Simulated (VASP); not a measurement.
A run of VASP 6.6.1 is set up as follows.

INCAR

```
SYSTEM = CoHOs2
ALGO = Normal
EDIFF = 1E-6
ENCUT = 520
GGA = PE
ISIF = 2
ISMEAR = -1
ISPIN = 2
ISYM = 0
LASPH = .TRUE.
LCHARG = .FALSE.
LDAU = .TRUE.
LDAUJ = 0 0 0
LDAUL = 2 2 -1
LDAUPRINT = 1
LDAUTYPE = 2
LDAUU = 2.34 1.79 0
LMAXMIX = 4
LORBIT = 11
LREAL = .FALSE.
LWAVE = .FALSE.
MAGMOM = 0 0.05 0 0
NBANDS = 25
NELM = 150
PREC = Accurate
SIGMA = 0.1
```

The input KPOINTS:

```
k-points
0
G
  7 7 7
  0 0 0
```

The input POSCAR:

```
CoHOs2
1.0
    3.1359179500      0.0000000000      0.0000000000
   -1.5679589800      2.7157888000      0.0000000000
   -1.5679589800      0.9052629300      4.8910328100
Co Os H
1 2 1
Direct
    0.0000000000      0.0000000000      0.0000000000
    0.4051000000      0.5949000000      0.2153000000
    0.5949000000      0.4051000000      0.7847000000
    0.5000000000      0.5000000000      0.5000000000
```

Potentials or basis: VASP PAW PBE potentials, release 64 (Co, Os, H).

Command:

```sh
$ cat potpaw_PBE.64/Co/POTCAR potpaw_PBE.64/Os/POTCAR potpaw_PBE.64/H/POTCAR > POTCAR
$ mpirun -np 1 vasp_std > vasp.out
```

**Question.** Predict the net moment.

**Answer.** 0.00 μB per cell.

**Question.** What does it give for the pressure?

**Answer.** 118.9 GPa.

**Question.** Estimate the band gap on the k mesh.

**Answer.** Zero (filled and empty bands overlap).

**Question.** What does it give for the largest force?

**Answer.** 1.915 eV/Å.

Forces in eV/Å, atoms in the order of the input:
```
Co   0.000  0.000  0.000
Os   0.000  0.000  1.914
Os   0.000  0.000 -1.915
H    0.000  0.000  0.000
```

Caveat: the stress differs along the axes, from 102 to 154 GPa; spin-orbit coupling is left out, which moves the levels of the heavy elements; the U is typed as a test and isn't derived for this compound; forces of over 1 eV/Å act on the atoms, so gaps and moduli don't describe the material at rest.

Timing: the PBE+U single point behind this (4 atoms in its input) took 3.1 min on one MPI rank of AMD EPYC 9R45 (Zen 5). The host was shared with other jobs.
